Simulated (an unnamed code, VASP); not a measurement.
# Two plane-wave programs on Rh

The input INCAR:

```
SYSTEM = Rh
ALGO     = Normal         ! electronic algorithm
EDIFF    = 1E-6           ! SCF threshold, eV
ENCUT    = 520            ! plane-wave cutoff, eV
GGA      = PE             ! functional
ISIF     = 2              ! what is computed and relaxed
ISMEAR   = -1             ! smearing method
LASPH    = .TRUE.         ! aspherical terms in the spheres
LCHARG   = .FALSE.        ! write CHGCAR
LREAL    = .FALSE.        ! projectors in reciprocal space
LWAVE    = .FALSE.        ! write WAVECAR
NBANDS   = 22             ! bands
NELM     = 100            ! most SCF steps
PREC     = Accurate       ! precision mode
SIGMA    = 0.1            ! smearing width, eV
```

Contents of KPOINTS:

```
k-points
0
G
  22 22 12
  0 0 0
```

The input POSCAR:

```
Rh
1.0
    2.7962335415      0.0000000000      0.0000000000
   -1.3981167707      2.4216092819      0.0000000000
    0.0000000000      0.0000000000      4.5064889329
Rh
2
Direct
    0.3333333333      0.6666666667      0.2500000000
    0.6666666667      0.3333333333      0.7500000000
```

Input for the unnamed code:

```yaml
crystal:
  lattice:
    - [2.7962335415, 0.0, 0.0]
    - [-1.3981167707, 2.4216092819, 0.0]
    - [0.0, 0.0, 4.5064889329]
  atoms:
    - { symbol: Rh, position: [0.3333333333, 0.6666666667, 0.25] }
    - { symbol: Rh, position: [0.6666666667, 0.3333333333, 0.75] }
hamiltonian:
  xc: pbe
  pseudopotentials:
    kind: paw
    paw:
      Rh: "pseudopotentials/Rh.paw"
basis:
  ecutwfc: 420
  fft_grid_basis: typed
kpoints:
  mp_grid: { grid: [22, 22, 12], shift: [0, 0, 0] }
magnetization:
  spin_polarized: false
scf:
  occupations: { method: fermi_dirac, width: 0.1 }
output:
  stress: true
```

Alike in both runs: task single point; functional PBE; k mesh 22 × 22 × 12; occupations fermi-dirac, width 0.1 eV; no spin polarisation.

```csv
,VASP,unnamed code
version,VASP 6.6.1,unnamed code
potentials or method,"VASP PAW PBE potentials, release 64 (Rh_pv)","plane waves (420 eV) with PAW, scalar-relativistic"
plane-wave cutoff (eV),520,420
valence electrons in the cell,30,34
```

```csv
,VASP,unnamed code,unnamed code less VASP
pressure (GPa),-15.8,-15.9,-0.03
"traceless stress, the component that is largest in VASP (GPa)",-0.31,-0.33,-0.017
```

VASP's potentials hold 30 valence electrons a cell and the unnamed code's 34, so a difference there can come from the potentials and not from the codes.
